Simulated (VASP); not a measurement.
# KBr (Fm-3m) in VASP: a series of runs

KBr is run at these levels: LDA; tasks: single point, relaxation of cell and atoms.

Program: VASP 6.6.1. These are calculated values, not measurements. Logs are shortened: lines on timing, memory, paths and dates and some standing lists are left out, and cuts for length are marked.

**1. The cell of the first run**

Symmetry: Fm-3m, No. 225, cubic system. Conventional cell: a = 6.372 Å, b = 6.372 Å, c = 6.372 Å, α = 90.00°, β = 90.00°, γ = 90.00°. Within 4.2 Å of K (site symmetry m-3m) lie 6 Br at 3.19 Å. Within 4.2 Å of Br (site symmetry m-3m) lie 6 K at 3.19 Å.

**2. Single point, LDA**

Input file INCAR:

```
SYSTEM = KBr
PREC = Accurate
ENCUT = 500
EDIFF = 1E-6
ISMEAR = 0
SIGMA = 0.01
LREAL = .False.
LASPH = .True.
NELM = 120
ALGO = Normal
ISIF = 2
LWAVE = .False.
LCHARG = .False.
GGA = CA
NBANDS = 15
GGA_COMPAT = .False.
```

Input file KPOINTS:

```
Automatic mesh
0
Gamma
  6 6 6
  0 0 0
```

Input file POSCAR:

```
KBr
1.0
    0.0000000000      3.1858006352      3.1858006352
    3.1858006352      0.0000000000      3.1858006352
    3.1858006352      3.1858006352      0.0000000000
K Br
1 1
Direct
    0.0000000000      0.0000000000      0.0000000000
    0.5000000000      0.5000000000      0.5000000000
```

Potentials or basis: VASP PAW LDA potentials, release 64 (K_sv, Br).

Run with:

```
$ cat potpaw_LDA.64/K_sv/POTCAR potpaw_LDA.64/Br/POTCAR > POTCAR
$ mpirun -np 1 vasp_std > vasp.out
```

OUTCAR:

```text
SYSTEM = KBr
   PREC = Accurate
   ENCUT = 500
   EDIFF = 1E-6
   ISMEAR = 0
   LREAL = .False.
   LASPH = .True.
   NELM = 120
   ISIF = 2
   GGA = CA

 ion  position               nearest neighbor table
   1  0.000  0.000  0.000-   2 3.19   2 3.19   2 3.19   2 3.19   2 3.19   2 3.19
   2  0.500  0.500  0.500-   1 3.19   1 3.19   1 3.19   1 3.19   1 3.19   1 3.19

  LATTYP: Found a face centered cubic cell.
 ALAT       =     6.3716012704

  Lattice vectors:

 A1 = (   0.0000000000,   3.1858006352,   3.1858006352)
 A2 = (   3.1858006352,   0.0000000000,   3.1858006352)
 A3 = (   3.1858006352,   3.1858006352,   0.0000000000)

Analysis of symmetry for initial positions (statically):
=====================================================================
 Subroutine PRICEL returns:
 Original cell was already a primitive cell.

 Routine SETGRP: Setting up the symmetry group for a
 face centered cubic supercell.

 Subroutine GETGRP returns: Found 48 space group operations
 (whereof 48 operations were pure point group operations)
 out of a pool of 48 trial point group operations.

The static configuration has the point symmetry O_h .

Analysis of symmetry for dynamics (positions and initial velocities):
=====================================================================
 Subroutine PRICEL returns:
 Original cell was already a primitive cell.

 Routine SETGRP: Setting up the symmetry group for a
 face centered cubic supercell.

 Subroutine GETGRP returns: Found 48 space group operations
 (whereof 48 operations were pure point group operations)
 out of a pool of 48 trial point group operations.

The dynamic configuration has the point symmetry O_h .

 Subroutine INISYM returns: Found 48 space group operations
 (whereof 48 operations are pure point group operations),
 and found     1 'primitive' translations

----------------------------------------------------------------------------------------

                                     Primitive cell

  volume of cell :      64.6675

  direct lattice vectors                    reciprocal lattice vectors
     0.000000000  3.185800635  3.185800635    -0.156946419  0.156946419  0.156946419
     3.185800635  0.000000000  3.185800635     0.156946419 -0.156946419  0.156946419
     3.185800635  3.185800635  0.000000000     0.156946419  0.156946419 -0.156946419

  length of vectors
     4.505402465  4.505402465  4.505402465     0.271839171  0.271839171  0.271839171

  position of ions in fractional coordinates (direct lattice)
     0.000000000  0.000000000  0.000000000
     0.500000000  0.500000000  0.500000000

  ion indices of the primitive-cell ions
   primitive index   ion index
                 1           1
                 2           2

----------------------------------------------------------------------------------------

 KPOINTS: Automatic mesh

Automatic generation of k-mesh.
 Grid dimensions read from file:
 generate k-points for:    6    6    6

 Generating k-lattice:

  Cartesian coordinates                     Fractional coordinates (reciprocal lattice)
    -0.026157736  0.026157736  0.026157736     0.166666667  0.000000000  0.000000000
     0.026157736 -0.026157736  0.026157736     0.000000000  0.166666667  0.000000000
     0.026157736  0.026157736 -0.026157736     0.000000000  0.000000000  0.166666667

  Length of vectors
     0.045306529  0.045306529  0.045306529

  Shift w.r.t. Gamma in fractional coordinates (k-lattice)
     0.000000000  0.000000000  0.000000000

 Subroutine IBZKPT returns following result:
 ===========================================

 Found     16 irreducible k-points:

 Following reciprocal coordinates:
            Coordinates               Weight
  0.000000  0.000000  0.000000      1.000000
  0.166667  0.000000  0.000000      8.000000
  0.333333  0.000000  0.000000      8.000000
  0.500000  0.000000  0.000000      4.000000
  0.166667  0.166667  0.000000      6.000000
  0.333333  0.166667  0.000000     24.000000
[... 8 lines left out ...]
 -0.333333  0.333333  0.166667     24.000000
 -0.333333  0.500000  0.166667     12.000000
   k-points           NKPTS =     16   k-points in BZ     NKDIM =     16   number of bands    NBANDS=     15
   number of dos      NEDOS =    301   number of ions     NIONS =      2
   total plane-waves  NPLWV =  46656
   dimension x,y,z NGX =    36 NGY =   36 NGZ =   36
   dimension x,y,z NGXF=    72 NGYF=   72 NGZF=   72
   ions per type =               1   1
   NGX,Y,Z   is equivalent  to a cutoff of  13.28, 13.28, 13.28 a.u.
   NGXF,Y,Z  is equivalent  to a cutoff of  26.57, 26.57, 26.57 a.u.
 SYSTEM =  KBr
   PREC   = accura    normal or accurate (medium, high low for compatibility)
   ISTART =      0    job   : 0-new  1-cont  2-samecut
   ICHARG =      2    charge: 1-file 2-atom 10-const
   ISPIN  =      1    spin polarized calculation?
   LNONCOLLINEAR =      F non collinear calculations
   LSORBIT =      F    spin-orbit coupling
   LASPH  =      T    aspherical Exc in radial PAW
   ENCUT  =  500.0 eV  36.75 Ry    6.06 a.u.   8.21  8.21  8.21*2*pi/ulx,y,z
   NELM   =    120;   NELMIN=  2; NELMDL= -5     # of ELM steps
   EDIFF  = 0.1E-05   stopping-criterion for ELM
   LREAL  =      F    real-space projection
   EDIFFG = 0.1E-04   stopping-criterion for IOM
   NSW    =      0    number of steps for IOM
   IBRION =     -1    ionic relax: 0-MD 1-quasi-New 2-CG
   NFREE  =      0    steps in history (QN), initial steepest desc. (CG)
   ISIF   =      2    stress and relaxation
   ISYM   =      2    0-nonsym 1-usesym 2-fastsym
   POTIM  = 0.5000    time-step for ionic-motion
   TEBEG  =    0.0;   TEEND  =   0.0 temperature during run
   PSTRESS=    0.0 pullay stress
   NELECT =      16.0000    total number of electrons
   NUPDOWN=      -1.0000    fix difference up-down
   EMIN   =  10.00;   EMAX   =-10.00  energy-range for DOS
   EFERMI =   0.00;   METHOD = LEGACY
   ISMEAR =     0;   SIGMA  =   0.01  broadening in eV -4-tet -1-fermi 0-gaus
   EFERMI_NEDOS =   21; number of points for ismear=-14 and -15
   IALGO  =     38    algorithm
   IMIX   =      4    mixing-type and parameters
     AMIX     =   0.40;   BMIX     =  1.00
     AMIX_MAG =   1.60;   BMIX_MAG =  1.00
  volume/ion in A,a.u.               =      32.33       218.20
  Fermi-wavevector in a.u.,A,eV,Ry     =   1.027747  1.942160 14.371344  1.056264
  Thomas-Fermi vector in A             =   2.161708
   LORBIT       =      0    0 simple, 1 ext, 2 COOP (PROOUT), +10 PAW based schemes
   GGA     = CA    functional components
   LHFCALC =     F    Hartree Fock is set to
   AEXX    =    0.0000 exact exchange contribution
   IVDW    =     0    specifies the selected vdW correction
   LEPSILON=     F    determine dielectric tensor
   LRPA    =     F    only Hartree local field effects (RPA)
 non-spin polarized calculation
 Gauss-broadening in eV      SIGMA  =   0.01
  energy-cutoff  :      500.00
  volume of cell :       64.67
 maximum number of plane-waves:      1676
 NGX is ok and might be reduce to    36

 number of electron      16.0000000 magnetization

 Free energy of the ion-electron system (eV)
  ---------------------------------------------------
  ext. energy  EPLUGINS =         0.00000000
  ---------------------------------------------------
  free energy    TOTEN  =        -6.83449335 eV

  energy without entropy =       -6.83449335  energy(sigma->0) =       -6.83449335

 E-fermi :  -1.3962     XC(G=0):  -8.3167

 val. band max:       -1.4451317414   @ k =   0.0000   0.0000   0.0000
 cond. band min:       2.8840817934   @ k =   0.0000   0.0000   0.0000
 fundamental gap:      4.3292135348
 Fermi energy:        -1.3961742993

 k-point     1 :       0.0000    0.0000    0.0000
  band No.  band energies     occupation
      1     -28.6557      2.00000
      2     -13.9132      2.00000
      3     -12.3807      2.00000
      4     -12.3807      2.00000
      5     -12.3807      2.00000
      6      -1.4451      2.00000
      7      -1.4451      2.00000
      8      -1.4451      2.00000
      9       2.8841      0.00000
     10       5.8940      0.00000
     11       5.8940      0.00000
     12       5.8940      0.00000
     13       6.8420      0.00000
     14       6.8420      0.00000
     15       9.9985      0.00000

 k-point     2 :       0.1667    0.0000    0.0000
  band No.  band energies     occupation
      1     -28.6529      2.00000
      2     -13.9695      2.00000
      3     -12.3827      2.00000
      4     -12.3827      2.00000
      5     -12.3005      2.00000
      6      -1.9189      2.00000
      7      -1.5678      2.00000
      8      -1.5678      2.00000
      9       3.6334      0.00000
     10       5.7640      0.00000
     11       6.2580      0.00000
     12       6.2580      0.00000
     13       7.2733      0.00000
     14       7.2733      0.00000
     15      11.0530      0.00000

 k-point     3 :       0.3333    0.0000    0.0000
  band No.  band energies     occupation
      1     -28.6473      2.00000
      2     -14.0689      2.00000
      3     -12.3866      2.00000
      4     -12.3866      2.00000
      5     -12.1514      2.00000
      6      -2.6337      2.00000
      7      -1.7936      2.00000
      8      -1.7936      2.00000
      9       4.7042      0.00000
     10       6.2360      0.00000
     11       7.2343      0.00000
     12       7.2343      0.00000
     13       8.3408      0.00000
     14       8.3408      0.00000
     15      10.3884      0.00000
[... 199 lines left out ...]
 k-point    15 :      -0.3333    0.3333    0.1667
  band No.  band energies     occupation
      1     -28.6421      2.00000
      2     -13.9556      2.00000
      3     -12.4632      2.00000
      4     -12.4422      2.00000
      5     -12.2339      2.00000
      6      -2.4754      2.00000
      7      -2.0948      2.00000
      8      -1.9531      2.00000
      9       5.6069      0.00000
     10       5.9835      0.00000
     11       7.2634      0.00000
     12       7.8328      0.00000
     13       8.9803      0.00000
     14       9.4037      0.00000
     15       9.9504      0.00000

 k-point    16 :      -0.3333    0.5000    0.1667
  band No.  band energies     occupation
      1     -28.6413      2.00000
      2     -13.8671      2.00000
      3     -12.5111      2.00000
      4     -12.4642      2.00000
      5     -12.3085      2.00000
      6      -2.2925      2.00000
      7      -2.0525      2.00000
      8      -1.9861      2.00000
      9       4.8208      0.00000
     10       6.5943      0.00000
     11       6.8112      0.00000
     12       7.9541      0.00000
     13       8.6720      0.00000
     14       9.5034      0.00000
     15      10.1495      0.00000

------------------------ aborting loop because EDIFF is reached ----------------------------------------

  FORCE on cell =-STRESS in cart. coord.  units (eV):
  Direction    XX          YY          ZZ          XY          YZ          ZX
  --------------------------------------------------------------------------------------
  -------------------------------------------------------------------------------------
  Total        0.0370763      0.0370763      0.0370763      0.0000000     -0.0000000      0.0000000
  in kB        0.9185896      0.9185896      0.9185896      0.0000000     -0.0000000      0.0000000
  external PRESSURE =       0.9185896 kB  Pullay stress =       0.0000000 kB

 VOLUME and BASIS-vectors are now :
 -----------------------------------------------------------------------------
  energy-cutoff  :      500.00
  volume of cell :       64.67
      direct lattice vectors                 reciprocal lattice vectors
     0.000000000  3.185800635  3.185800635    -0.156946419  0.156946419  0.156946419
     3.185800635  0.000000000  3.185800635     0.156946419 -0.156946419  0.156946419
     3.185800635  3.185800635  0.000000000     0.156946419  0.156946419 -0.156946419

 POSITION                                       TOTAL-FORCE (eV/Angst)
 -----------------------------------------------------------------------------------
      0.00000      0.00000      0.00000         0.000000     -0.000000      0.000000
      3.18580      3.18580      3.18580        -0.000000      0.000000     -0.000000
 -----------------------------------------------------------------------------------
    total drift:                                0.000000      0.000000      0.000000

  FREE ENERGIE OF THE ION-ELECTRON SYSTEM (eV)
  ---------------------------------------------------
  free  energy   TOTEN  =        -6.8344933478 eV

  energy  without entropy=       -6.8344933478  energy(sigma->0) =       -6.83449335
```

It used 12 s of CPU time on 1 thread of Intel(R) Xeon(R) Processor (Emerald Rapids), on a shared host.

What came out:

```yaml
Free_energy: -6.8345 eV
Pressure: 0.1 GPa
Band_gap_on_the_k_mesh: 4.33 eV
```

**3. Relaxation of cell and atoms, LDA**

Input file INCAR:

```
  ALGO = Normal
  EDIFF = 1E-7
  EDIFFG = -0.005
  ENCUT = 500
  GGA_COMPAT = F
  IBRION = 2
  ISIF = 3
  ISMEAR = 0
  LASPH = T
  LCHARG = F
  LREAL = F
  LWAVE = F
  NELM = 120
  NELMIN = 4
  NSW = 100
  PREC = Accurate
  SIGMA = 0.02
```

Input file KPOINTS:

```
k-points
0
Gamma
  6 6 6
```

Input file POSCAR:

```
KBr
1.0
    0.0000000000      3.1875608000      3.1875608000
    3.1875608000      0.0000000000      3.1875608000
    3.1875608000      3.1875608000      0.0000000000
K Br
1 1
Direct
    0.0000000000      0.0000000000      0.0000000000
    0.5000000000      0.5000000000      0.5000000000
```

Potentials or basis: VASP PAW LDA potentials, release 64 (K_sv, Br).

Run with:

```
$ cat potpaw_LDA.64/K_sv/POTCAR potpaw_LDA.64/Br/POTCAR > POTCAR
$ mpirun -np 1 vasp_std > vasp.out
```

Run time: 18 s. Hardware: 1 thread of Intel Xeon 8481C, shared host; peak memory 0.18 GiB.

The run converged. Its results:

```yaml
Free_energy: -6.8346 eV
Relaxed_volume: 32.44 Å³/atom
Relaxed_cell: a = 4.510 Å, b = 4.510 Å, c = 4.510 Å, α = 60.00°, β = 60.00°, γ = 60.00°
Space_group_after_relaxing_to_0.1_Å: Fm-3m (No. 225)
Energy_gained_by_relaxing: 0.0 meV/atom
Ionic_steps: 2
Pressure_after_relaxing: 0.0 GPa
Band_gap_on_the_k_mesh: 4.32 eV
```

Final structure:
```xyz
2
Lattice="0.0000 3.1894 3.1894 3.1894 0.0000 3.1894 3.1894 3.1894 0.0000" Properties=species:S:1:pos:R:3 pbc="T T T"
K     6.3787    6.3787    6.3787
Br    3.1894    3.1894    3.1894
```

Levels at points of the mesh, in eV from the valence-band top:
| k point | band 6 | band 7 | band 8 | band 9 | band 10 | band 11 |
| --- | --- | --- | --- | --- | --- | --- |
| (0.00, 0.00, 0.00) | 0.00 | 0.00 | 0.00 | 4.32 | 7.34 | 7.34 |
| (0.50, 0.00, 0.00) | -1.48 | -0.45 | -0.45 | 6.46 | 8.29 | 9.78 |
| (0.50, 0.50, 0.00) | -0.96 | -0.33 | -0.33 | 5.41 | 7.24 | 9.35 |

Expect the measured gap to be larger: semilocal functionals such as LDA lack the derivative discontinuity.
